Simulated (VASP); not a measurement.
Set up this calculation in VASP 6.6.1, as the native input.

- Task: relaxation of cell and atoms
- Functional: PBE
- Potentials or basis: VASP PAW PBE potentials, release 64 (Ga_d, S)
- Cutoff: 600 eV
- k mesh: 4 × 4 × 3
- Occupations: gaussian, width 0.15 eV
- Spin: no spin polarisation
- Dipole correction: no
- Further INCAR settings: ALGO = Normal; EDIFF = 1e-06; IBRION = 2; EDIFFG = -0.08; NSW = 36; ISIF = 3

The structure of Ga2S lies in POSCAR:

```
Ga2S
1.0
    1.9567095600     -2.6970585800      0.0000000000
    1.9567095600      2.6970585800      0.0000000000
    0.0000000000      0.0000000000      5.4118944500
Ga S
2 1
Direct
    0.0000000000      0.5000000000      0.2645697600
    0.5000000000      0.0000000000      0.7354302400
    0.0000000000      0.0000000000      0.0000000000
```

The cell was generated, and may not be a known phase.

One way to write it, as run:

INCAR

```
ALGO = Normal ; EDIFF = 1E-6
EDIFFG = -0.08 ; ENCUT = 600
GGA = PE ; IBRION = 2
ISIF = 3 ; ISMEAR = 0
LASPH = T ; LCHARG = F
LREAL = F ; LWAVE = F
NELM = 100 ; NSW = 36
PREC = Accurate ; SIGMA = 0.15
```

KPOINTS

```
k-points
0
Gamma
  4 4 3
```

Potentials or basis: VASP PAW PBE potentials, release 64 (Ga_d, S).

Run with:

```console
$ cat potpaw_PBE.64/Ga_d/POTCAR potpaw_PBE.64/S/POTCAR > POTCAR
$ mpirun -np 1 vasp_std > vasp.out
```

It gave:

```
Relaxed volume                        : 21.12 Å³/atom
Relaxed cell                          : a = 3.827 Å, b = 3.827 Å, c = 4.565 Å, α = 90.00°, β = 90.00°, γ = 108.60°
Space group after relaxing (to 0.1 Å) : C222 (No. 21)
Energy gained by relaxing             : 555.7 meV/atom
Ionic steps                           : 19
Pressure after relaxing               : 0.0 GPa
Largest force after relaxing          : 0.061 eV/Å
Band gap on the k mesh                : zero (bands 16 and 17 overlap by 1.66 eV)
```

Caveat: the k points lie up to 0.46 Å⁻¹ apart in the final cell, too coarse for converged energies and pressures of a metal; a cell axis changed by over 15 % at a fixed basis, so the end point is rough; the relaxation stopped at a loose force limit of 0.08 eV/Å, so its end isn't a converged minimum.

Run time: 5.5 min on 1 thread of Intel(R) Xeon(R) Platinum 8259CL CPU @ 2.50GHz (Skylake/Cascade Lake) (shared host), peak memory 0.2 GiB.
